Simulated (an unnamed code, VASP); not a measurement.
**Two plane-wave programs on Cs**

Contents of INCAR:

```
SYSTEM = Cs
PREC = Accurate
ENCUT = 600
EDIFF = 1E-7
ISMEAR = -1
SIGMA = 0.1
LREAL = .False.
LASPH = .True.
NELM = 100
ALGO = Normal
ISIF = 3
LWAVE = .False.
LCHARG = .False.
GGA = RE
IBRION = 2
NSW = 80
EDIFFG = -0.01
```

KPOINTS

```
Automatic mesh
0
Gamma
  8 8 8
  0 0 0
```

Contents of POSCAR:

```
Cs
1.0
   -3.0225000000      3.0225000000      3.0225000000
    3.0225000000     -3.0225000000      3.0225000000
    3.0225000000      3.0225000000     -3.0225000000
Cs
1
Direct
    0.0000000000      0.0000000000      0.0000000000
```

Input for the unnamed code:

```yaml
crystal:
  lattice:
    - [-3.0225, 3.0225, 3.0225]
    - [3.0225, -3.0225, 3.0225]
    - [3.0225, 3.0225, -3.0225]
  atoms:
    - { symbol: Cs, position: [0.0, 0.0, 0.0] }
hamiltonian:
  xc: revpbe
  pseudopotentials:
    kind: paw
    paw:
      Cs: "pseudopotentials/Cs.paw"
basis:
  ecutwfc: 420
  fft_grid_basis: typed
kpoints:
  mp_grid: { grid: [8, 8, 8], shift: [0, 0, 0] }
magnetization:
  spin_polarized: false
scf:
  occupations: { method: fermi_dirac, width: 0.1 }
relax:
  max_steps: 60
  f_tol: 0.01
  cell: {}
```

Alike in both runs: task relaxation of cell and atoms; functional revPBE; k mesh 8 × 8 × 8; occupations fermi-dirac, width 0.1 eV; no spin polarisation.

|  | VASP | unnamed code |
| --- | --- | --- |
| version | VASP 6.6.1 | unnamed code |
| potentials or method | VASP PAW PBE potentials, release 64 (Cs_sv), cutoff 600 eV | plane waves (420 eV) with PAW, scalar-relativistic |
| valence electrons in the cell | 9 | 9 |

VASP gave:

```
relaxed volume (Å³/atom)                                        : 128.69
relaxed length of the cell vector where the two differ most in proportion (Å) : 5.509
```

Problem. What did the unnamed code give for the same quantities?

Solution. Relaxed volume (Å³/atom): 128.81; relaxed length of the cell vector where the two differ most in proportion (Å): 5.511.

VASP's potentials were made for PBE, not for revPBE.

Spin-orbit coupling is off throughout. Noted on VASP's run: the volume moved by over 15 %.
